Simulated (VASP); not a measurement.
# CaO (P1) in VASP: single point with PBE

Aim: the single point of CaO with PBE.

Program: VASP 6.6.1. These are calculated values, not measurements. Logs are shortened: lines on timing, memory, paths and dates and some standing lists are left out, and cuts for length are marked.

### 1 The cell of the first run

The typed cell holds 2 atoms: a = 3.429 Å, b = 3.490 Å, c = 3.434 Å, α = 59.35°, β = 59.58°, γ = 58.49°.

### 2 Single point, PBE (atoms moved at random and the cell strained at random)

INCAR reads:

```
  ALGO = Normal
  EDIFF = 1E-7
  ENCUT = 520
  GGA = PE
  ISIF = 2
  ISMEAR = 0
  LASPH = T
  LCHARG = F
  LREAL = F
  LWAVE = F
  NBANDS = 15
  NELM = 80
  PREC = Accurate
  SIGMA = 0.05
```

KPOINTS reads:

```
k-points
0
Gamma
  12 12 12
```

POSCAR reads:

```
CaO
1.0
    0.0472495310      2.3939743877      2.4539376659
    2.4526905319      0.0189178291      2.4822693678
    2.4434189509      2.4130345086      0.0281894100
Ca O
1 1
Direct
    0.4664229089      0.5391609658      0.4607286313
    0.0335770911     -0.0391609658      0.0392713687
```

Potentials or basis: VASP PAW PBE potentials, release 64 (Ca_sv, O).

Run with:

```
cat potpaw_PBE.64/Ca_sv/POTCAR potpaw_PBE.64/O/POTCAR > POTCAR
mpirun -np 1 vasp_std > vasp.out
```

OUTCAR:

```text
EDIFF = 1E-7
   ENCUT = 520
   GGA = PE
   ISIF = 2
   ISMEAR = 0
   LASPH = T
   LREAL = F
   NELM = 80
   PREC = Accurate

 ion  position               nearest neighbor table
   1  0.466  0.539  0.461-   2 2.05   2 2.44   2 2.45   2 2.46   2 2.51
   2  0.034  0.961  0.039-   1 2.05   1 2.44   1 2.45   1 2.46   1 2.51

  LATTYP: Found a triclinic cell.
 ALAT       =     5.9232582508
 B/A-ratio  =     0.5797846279
 C/A-ratio  =     1.3993405375
 COS(alpha) =     0.0006427246
 COS(beta)  =     0.4702674474
 COS(gamma) =     0.8665083290

  Lattice vectors:

 A1 = (   4.8395883708,   2.4320946295,  -2.3975588459)
 A2 = (   2.4434189509,   2.4130345086,   0.0281894100)
 A3 = (   4.7543608898,  -4.7499708254,  -4.8513542199)

Analysis of symmetry for initial positions (statically):
=====================================================================
 Subroutine PRICEL returns:
 Original cell was already a primitive cell.

 Routine SETGRP: Setting up the symmetry group for a
 triclinic supercell.

 Subroutine GETGRP returns: Found  1 space group operations
 (whereof  1 operations were pure point group operations)
 out of a pool of  2 trial point group operations.

The static configuration has the point symmetry C_1 .

Analysis of symmetry for dynamics (positions and initial velocities):
=====================================================================
 Subroutine PRICEL returns:
 Original cell was already a primitive cell.

 Routine SETGRP: Setting up the symmetry group for a
 triclinic supercell.

 Subroutine GETGRP returns: Found  1 space group operations
 (whereof  1 operations were pure point group operations)
 out of a pool of  2 trial point group operations.

The dynamic configuration has the point symmetry C_1 .

 Subroutine INISYM returns: Found  1 space group operations
 (whereof  1 operations are pure point group operations),
 and found     1 'primitive' translations

----------------------------------------------------------------------------------------

                                     Primitive cell

  volume of cell :      28.4815

  direct lattice vectors                    reciprocal lattice vectors
     0.047249531  2.393974388  2.453937666    -0.210286261  0.210525565  0.206176026
     2.452690532  0.018917829  2.482269368     0.205535218 -0.210475770  0.201375188
     2.443418951  2.413034509  0.028189410     0.207013882  0.207203391 -0.206126230

  length of vectors
     3.428579291  3.489657568  3.434214081     0.362008120  0.356506300  0.358156412

  position of ions in fractional coordinates (direct lattice)
     0.466422909  0.539160966  0.460728631
     0.033577091  0.960839034  0.039271369

  ion indices of the primitive-cell ions
   primitive index   ion index
                 1           1
                 2           2

----------------------------------------------------------------------------------------

 KPOINTS: k-points

Automatic generation of k-mesh.
 Grid dimensions read from file:
 generate k-points for:   12   12   12

 Generating k-lattice:

  Cartesian coordinates                     Fractional coordinates (reciprocal lattice)
    -0.017523855  0.017543797  0.017181336     0.083333333  0.000000000  0.000000000
     0.017127935 -0.017539647  0.016781266     0.000000000  0.083333333 -0.000000000
     0.017251157  0.017266949 -0.017177186    -0.000000000  0.000000000  0.083333333

  Length of vectors
     0.030167343  0.029708858  0.029846368

  Shift w.r.t. Gamma in fractional coordinates (k-lattice)
     0.000000000  0.000000000  0.000000000

 Subroutine IBZKPT returns following result:
 ===========================================

 Found    868 irreducible k-points:

 Following reciprocal coordinates:
            Coordinates               Weight
  0.000000  0.000000  0.000000      1.000000
  0.083333 -0.000000  0.000000      2.000000
  0.166667 -0.000000  0.000000      2.000000
  0.250000  0.000000  0.000000      2.000000
  0.333333 -0.000000  0.000000      2.000000
  0.416667 -0.000000  0.000000      2.000000
[... 16 lines left out ...]
  0.250000  0.166667  0.000000      2.000000
  0.333333  0.166667  0.000000      2.000000
 [... further k-points ...]
   k-points           NKPTS =    868   k-points in BZ     NKDIM =    868   number of bands    NBANDS=     15
   number of dos      NEDOS =    301   number of ions     NIONS =      2
   total plane-waves  NPLWV =  21952
   dimension x,y,z NGX =    28 NGY =   28 NGZ =   28
   dimension x,y,z NGXF=    56 NGYF=   56 NGZF=   56
   ions per type =               1   1
   NGX,Y,Z   is equivalent  to a cutoff of  13.58, 13.34, 13.55 a.u.
   NGXF,Y,Z  is equivalent  to a cutoff of  27.15, 26.68, 27.11 a.u.
 SYSTEM =  unknown system
   PREC   = accura    normal or accurate (medium, high low for compatibility)
   ISTART =      0    job   : 0-new  1-cont  2-samecut
   ICHARG =      2    charge: 1-file 2-atom 10-const
   ISPIN  =      1    spin polarized calculation?
   LNONCOLLINEAR =      F non collinear calculations
   LSORBIT =      F    spin-orbit coupling
   LASPH  =      T    aspherical Exc in radial PAW
   ENCUT  =  520.0 eV  38.22 Ry    6.18 a.u.   6.37  6.49  6.39*2*pi/ulx,y,z
   NELM   =     80;   NELMIN=  2; NELMDL= -5     # of ELM steps
   EDIFF  = 0.1E-06   stopping-criterion for ELM
   LREAL  =      F    real-space projection
   EDIFFG = 0.1E-05   stopping-criterion for IOM
   NSW    =      0    number of steps for IOM
   IBRION =     -1    ionic relax: 0-MD 1-quasi-New 2-CG
   NFREE  =      0    steps in history (QN), initial steepest desc. (CG)
   ISIF   =      2    stress and relaxation
   ISYM   =      2    0-nonsym 1-usesym 2-fastsym
   POTIM  = 0.5000    time-step for ionic-motion
   TEBEG  =    0.0;   TEEND  =   0.0 temperature during run
   PSTRESS=    0.0 pullay stress
   NELECT =      16.0000    total number of electrons
   NUPDOWN=      -1.0000    fix difference up-down
   EMIN   =  10.00;   EMAX   =-10.00  energy-range for DOS
   EFERMI =   0.00;   METHOD = LEGACY
   ISMEAR =     0;   SIGMA  =   0.05  broadening in eV -4-tet -1-fermi 0-gaus
   EFERMI_NEDOS =   21; number of points for ismear=-14 and -15
   IALGO  =     38    algorithm
   IMIX   =      4    mixing-type and parameters
     AMIX     =   0.40;   BMIX     =  1.00
     AMIX_MAG =   1.60;   BMIX_MAG =  1.00
  volume/ion in A,a.u.               =      14.24        96.10
  Fermi-wavevector in a.u.,A,eV,Ry     =   1.350809  2.552658 24.826337  1.824684
  Thomas-Fermi vector in A             =   2.478283
   LORBIT       =      0    0 simple, 1 ext, 2 COOP (PROOUT), +10 PAW based schemes
   GGA     = PE    functional components
   LHFCALC =     F    Hartree Fock is set to
   AEXX    =    0.0000 exact exchange contribution
   IVDW    =     0    specifies the selected vdW correction
   LEPSILON=     F    determine dielectric tensor
   LRPA    =     F    only Hartree local field effects (RPA)
 non-spin polarized calculation
 Gauss-broadening in eV      SIGMA  =   0.05
  energy-cutoff  :      520.00
  volume of cell :       28.48
 maximum number of plane-waves:       784
 NGX is ok and might be reduce to    28

 number of electron      16.0000000 magnetization

 Free energy of the ion-electron system (eV)
  ---------------------------------------------------
  ext. energy  EPLUGINS =         0.00000000
  ---------------------------------------------------
  free energy    TOTEN  =       -12.50735283 eV

  energy without entropy =      -12.50735283  energy(sigma->0) =      -12.50735283

 E-fermi :   2.2271     XC(G=0): -10.3017

 val. band max:        2.0177383549   @ k =  -0.0833   0.0000   0.0833
 cond. band min:       5.8638129385   @ k =   0.5000   0.0000   0.5000
 fundamental gap:      3.8460745836
 Fermi energy:         2.2270739776

 k-point     1 :       0.0000    0.0000    0.0000
  band No.  band energies     occupation
      1     -35.3793      2.00000
      2     -16.3826      2.00000
      3     -16.1753      2.00000
      4     -16.1635      2.00000
      5     -13.1541      2.00000
      6       1.7683      2.00000
      7       1.8567      2.00000
      8       1.9119      2.00000
      9       6.5639      0.00000
     10       8.5531      0.00000
     11       8.8355      0.00000
     12       9.0162      0.00000
     13       9.8688      0.00000
     14      10.8565      0.00000
     15      16.9388      0.00000

 k-point     2 :       0.0833   -0.0000    0.0000
  band No.  band energies     occupation
      1     -35.3724      2.00000
      2     -16.4486      2.00000
      3     -16.1991      2.00000
      4     -16.1730      2.00000
      5     -13.0619      2.00000
      6       1.5661      2.00000
      7       1.7095      2.00000
      8       1.9375      2.00000
      9       6.8528      0.00000
     10       8.5361      0.00000
     11       8.8397      0.00000
     12       9.0060      0.00000
     13      10.0979      0.00000
     14      11.0450      0.00000
     15      17.2521      0.00000

 k-point     3 :       0.1667   -0.0000    0.0000
  band No.  band energies     occupation
      1     -35.3537      2.00000
      2     -16.6491      2.00000
      3     -16.2334      2.00000
      4     -16.1873      2.00000
      5     -12.8327      2.00000
      6       1.0579      2.00000
      7       1.5494      2.00000
      8       1.7971      2.00000
      9       7.5406      0.00000
     10       8.4912      0.00000
     11       8.9661      0.00000
     12       9.1878      0.00000
     13      10.6154      0.00000
     14      11.4860      0.00000
     15      17.9027      0.00000
[... 343 lines left out ...]
 k-point    23 :       0.2500    0.1667    0.0000
  band No.  band energies     occupation
      1     -35.3307      2.00000
      2     -16.7312      2.00000
      3     -16.3305      2.00000
      4     -16.2291      2.00000
      5     -12.7254      2.00000
      6       0.6095      2.00000
      7       1.4441      2.00000
      8       1.8702      2.00000
      9       7.7645      0.00000
     10       8.4889      0.00000
     11       9.2495      0.00000
     12       9.9264      0.00000
     13      11.0268      0.00000
     14      11.8673      0.00000
     15      18.7611      0.00000

 k-point    24 :       0.3333    0.1667    0.0000
  band No.  band energies     occupation
      1     -35.3075      2.00000
      2     -16.9206      2.00000
      3     -16.3539      2.00000
      4     -16.2538      2.00000
      5     -12.5503      2.00000
      6       0.3562      2.00000
      7       1.2087      2.00000
      8       1.6957      2.00000
      9       7.7053      0.00000
     10       9.2432      0.00000
     11       9.7672      0.00000
     12      10.3377      0.00000
     13      11.5070      0.00000
     14      12.1533      0.00000
     15      18.1982      0.00000

 [... further k-points ...]

------------------------ aborting loop because EDIFF is reached ----------------------------------------

  FORCE on cell =-STRESS in cart. coord.  units (eV):
  Direction    XX          YY          ZZ          XY          YZ          ZX
  --------------------------------------------------------------------------------------
  -------------------------------------------------------------------------------------
  Total       -0.1767252      3.7474084     -0.4055891     -0.1738288      0.0441094     -0.2878896
  in kB       -9.9413688    210.8039459    -22.8157070     -9.7784391      2.4812958    -16.1947297
  external PRESSURE =      59.3489567 kB  Pullay stress =       0.0000000 kB

 VOLUME and BASIS-vectors are now :
 -----------------------------------------------------------------------------
  energy-cutoff  :      520.00
  volume of cell :       28.48
      direct lattice vectors                 reciprocal lattice vectors
     0.047249531  2.393974388  2.453937666    -0.210286261  0.210525565  0.206176026
     2.452690532  0.018917829  2.482269368     0.205535218 -0.210475770  0.201375188
     2.443418951  2.413034509  0.028189410     0.207013882  0.207203391 -0.206126230

 POSITION                                       TOTAL-FORCE (eV/Angst)
 -----------------------------------------------------------------------------------
      2.47019      2.23856      2.49590         0.016631      2.124263     -0.032765
      2.45418      0.19332      2.46856        -0.016631     -2.124263      0.032765
 -----------------------------------------------------------------------------------
    total drift:                                0.000115      0.000134      0.000055

  FREE ENERGIE OF THE ION-ELECTRON SYSTEM (eV)
  ---------------------------------------------------
  free  energy   TOTEN  =       -12.5073528299 eV

  energy  without entropy=      -12.5073528299  energy(sigma->0) =      -12.50735283
```

Run time: 3.4 min. Hardware: 1 thread of Intel Xeon Platinum 8559C (Emerald Rapids), shared host; peak memory 0.47 GiB.

Results:

| Item | Value |
| --- | --- |
| Free energy | -12.5074 eV |
| Pressure | 5.9 GPa |
| Largest force | 2.125 eV/Å |
| Band gap on the k mesh | 3.85 eV (least direct gap 4.09 eV) |

Forces in eV/Å, atoms in the order of the input:
```
Ca   0.017  2.124 -0.033
O   -0.017 -2.124  0.033
```

Levels at points of the mesh, in eV from the valence-band top:
| k point | band 4 | band 5 | band 6 | band 7 | band 8 | band 9 | band 10 | band 11 | band 12 | band 13 |
| --- | --- | --- | --- | --- | --- | --- | --- | --- | --- | --- |
| (0.00, 0.00, 0.00) | -18.18 | -15.17 | -0.25 | -0.16 | -0.11 | 4.55 | 6.54 | 6.82 | 7.00 | 7.85 |
| (0.50, 0.00, 0.00) | -18.26 | -14.11 | -2.38 | -1.08 | -0.93 | 6.96 | 7.87 | 8.63 | 8.93 | 9.91 |
| (0.00, 0.50, 0.00) | -18.26 | -14.13 | -2.39 | -0.98 | -0.95 | 6.86 | 8.01 | 8.75 | 8.75 | 9.94 |
| (0.50, 0.50, 0.00) | -18.37 | -14.86 | -1.25 | -0.81 | -0.19 | 4.77 | 7.79 | 9.32 | 9.61 | 9.67 |
| (0.00, 0.00, 0.50) | -18.25 | -14.12 | -2.40 | -1.09 | -0.90 | 6.97 | 7.97 | 8.58 | 8.93 | 9.90 |
| (0.50, 0.00, 0.50) | -18.41 | -14.76 | -0.82 | -0.35 | -0.25 | 3.85 | 7.44 | 9.09 | 9.61 | 9.69 |
| (0.00, 0.50, 0.50) | -18.38 | -14.85 | -1.19 | -0.82 | -0.20 | 4.72 | 7.79 | 9.28 | 9.58 | 9.73 |
| (0.50, 0.50, 0.50) | -18.25 | -14.09 | -2.39 | -0.92 | -0.87 | 6.86 | 7.81 | 8.59 | 8.78 | 9.90 |

Caveat: the cell differs from its parent crystal (atoms moved at random and the cell strained at random); the stress differs along the axes, from -2 to 21 GPa; forces of over 1 eV/Å act on the atoms, so gaps and moduli don't describe the material at rest. A k mesh can miss the band edges.
